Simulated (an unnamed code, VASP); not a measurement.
## NbPdO2 in VASP and in the unnamed code

INCAR

```
PREC = Accurate ; ENCUT = 600
EDIFF = 1E-6 ; ISMEAR = 0
SIGMA = 0.1 ; LREAL = F
LASPH = T ; NELM = 60
ALGO = Normal ; ISIF = 3
LWAVE = F ; LCHARG = F
GGA = PE ; IBRION = 2
NSW = 90 ; EDIFFG = -0.04
```

Contents of KPOINTS:

```
Automatic mesh
0
Gamma
  6 6 2
```

POSCAR

```
NbPdO2
1.0
    2.7965077584      0.0000000000      0.0000000000
   -1.3982538792      2.4218467606      0.0000000000
    0.0000000000      0.0000000000     12.5158389185
Nb Pd O
2 2 4
Direct
    0.3333333333      0.6666666667      0.7500000000
    0.6666666667      0.3333333333      0.2500000000
    0.0000000000      0.0000000000      0.5000000000
    0.0000000000      0.0000000000      0.0000000000
    0.3333333333      0.6666666667      0.4140000000
    0.6666666667      0.3333333333      0.9140000000
    0.6666666667      0.3333333333      0.5860000000
    0.3333333333      0.6666666667      0.0860000000
```

Input for the unnamed code:

```yaml
crystal:
  lattice:
    - [2.7965077584, 0.0, 0.0]
    - [-1.3982538792, 2.4218467606, 0.0]
    - [0.0, 0.0, 12.5158389185]
  atoms:
    - { symbol: Nb, position: [0.3333333333, 0.6666666667, 0.75] }
    - { symbol: Nb, position: [0.6666666667, 0.3333333333, 0.25] }
    - { symbol: Pd, position: [0.0, 0.0, 0.5] }
    - { symbol: Pd, position: [0.0, 0.0, 0.0] }
    - { symbol: O, position: [0.3333333333, 0.6666666667, 0.414] }
    - { symbol: O, position: [0.6666666667, 0.3333333333, 0.914] }
    - { symbol: O, position: [0.6666666667, 0.3333333333, 0.586] }
    - { symbol: O, position: [0.3333333333, 0.6666666667, 0.086] }
basis:
  ecutwfc: 420
kpoints:
  mp_grid: { grid: [6, 6, 2] }
hamiltonian:
  xc: pbe
scf:
  occupations: { method: gaussian, width: 0.1 }
  lower_state_search: "off"
output:
  forces: true
  stress: true
  eigenvalues: true
relax:
  adjacent_minimum: "off"
  f_tol: 0.04
  max_steps: 70
  cell: { stress_tol: 0.4 }
```

Alike in both runs: task relaxation of cell and atoms; functional PBE; k mesh 6 × 6 × 2; occupations gaussian, width 0.1 eV; no spin polarisation.

|  | VASP | unnamed code |
| --- | --- | --- |
| version | VASP 6.6.1 | unnamed code |
| potentials or method | VASP PAW PBE potentials, release 64 (Nb_sv, Pd, O), cutoff 600 eV | scalar-relativistic, plane waves, PAW |
| valence electrons in the cell | 70 | 86 |

|  | VASP | unnamed code | unnamed code less VASP |
| --- | --- | --- | --- |
| gap on the k mesh at the Fermi level, each at its own relaxed structure (eV) | none | none | - |
| relaxed volume (Å³/atom) | 13.27 | 13.39 | +0.122 |
| relaxed length of the cell vector where the two differ most in proportion (Å) | 14.373 | 14.494 | +0.1218 |

A gap of «none» marks a metal or a gap that the smearing closes. VASP's potentials hold 70 valence electrons a cell and the unnamed code's 86, so a difference there can come from the potentials and not from the codes.

The k mesh is coarse, so the values compare programs but aren't converged. Noted on VASP's run: the volume moved by over 15 %.

How long it took:

|  | VASP | unnamed code |
| --- | --- | --- |
| wall time | not given | 86 s |
| run on | 1 core | 1 thread |
| processor | Intel Xeon Platinum 8259CL (Skylake/Cascade Lake) | Arm Neoverse V1 |
| launch command | `mpirun -np 1 vasp_std > vasp.out` | `dft run input.yaml --threads 1 --pin off --max-ram 2560MiB --backend cpu --events-out ev --progress --plain --runs-dir out` |

Each run was timed once on a host shared with other jobs, which can slow it. The unnamed code's time covers its whole relaxation, of 16 steps. The unnamed code was a development build. These times show the scale of the cost.
